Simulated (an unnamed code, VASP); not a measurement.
# V: VASP beside the unnamed code

The input INCAR:

```
  PREC = Accurate
  ENCUT = 500
  EDIFF = 1E-6
  ISMEAR = -1
  SIGMA = 0.1
  LREAL = F
  LASPH = T
  NELM = 200
  ALGO = Normal
  ISIF = 2
  LWAVE = F
  LCHARG = F
  LMAXMIX = 4
  LDAU = T
  LDAUTYPE = 2
  LDAUL = 2
  LDAUU = 4.3
  LDAUJ = 0
  LDAUPRINT = 1
  GGA = PE
  NBANDS = 20
  GGA_COMPAT = F
```

The input KPOINTS:

```
regular mesh
0
Gamma
  10 10 10
```

The input POSCAR:

```
V
1.0
    3.0240000000      0.0000000000      0.0000000000
    0.0000000000      3.0240000000      0.0000000000
    0.0000000000      0.0000000000      3.0240000000
V
2
Direct
    0.0000000000      0.0000000000      0.0000000000
    0.5000000000      0.5000000000      0.5000000000
```

Input for the unnamed code:

```yaml
crystal:
  lattice:
    - [3.024, 0.0, 0.0]
    - [0.0, 3.024, 0.0]
    - [0.0, 0.0, 3.024]
  atoms:
    - { symbol: V, position: [0.0, 0.0, 0.0] }
    - { symbol: V, position: [0.5, 0.5, 0.5] }
hamiltonian:
  xc: pbe
  pseudopotentials: { kind: paw }
  hubbard: { sites: [{ species: V, l: d, u_eff: 4.3 }] }
basis:
  ecutwfc: 420
kpoints:
  mp_grid: { grid: [10, 10, 10] }
scf:
  occupations: { method: fermi_dirac, width: 0.1 }
  lower_state_search: "off"
output:
  forces: true
  stress: true
```

Alike in both runs: task single point; functional PBE; k mesh 10 × 10 × 10; occupations fermi-dirac, width 0.1 eV; no spin polarisation; Hubbard terms V d U = 4.3 eV.

|  | VASP | unnamed code |
| --- | --- | --- |
| version | VASP 6.6.1 | unnamed code |
| potentials or method | VASP PAW PBE potentials, release 64 (V_sv) | PAW, plane waves, scalar-relativistic |
| plane-wave cutoff (eV) | 500 | 420 |
| valence electrons in the cell | 26 | 26 |

|  | VASP | unnamed code | unnamed code less VASP |
| --- | --- | --- | --- |
| pressure (GPa) | 7.4 | 0.5 | -6.89 |

The programs project onto different local orbitals, so the same U acts differently, and such runs can settle in different states. The unnamed code's warnings: filled band counts differ across k points.
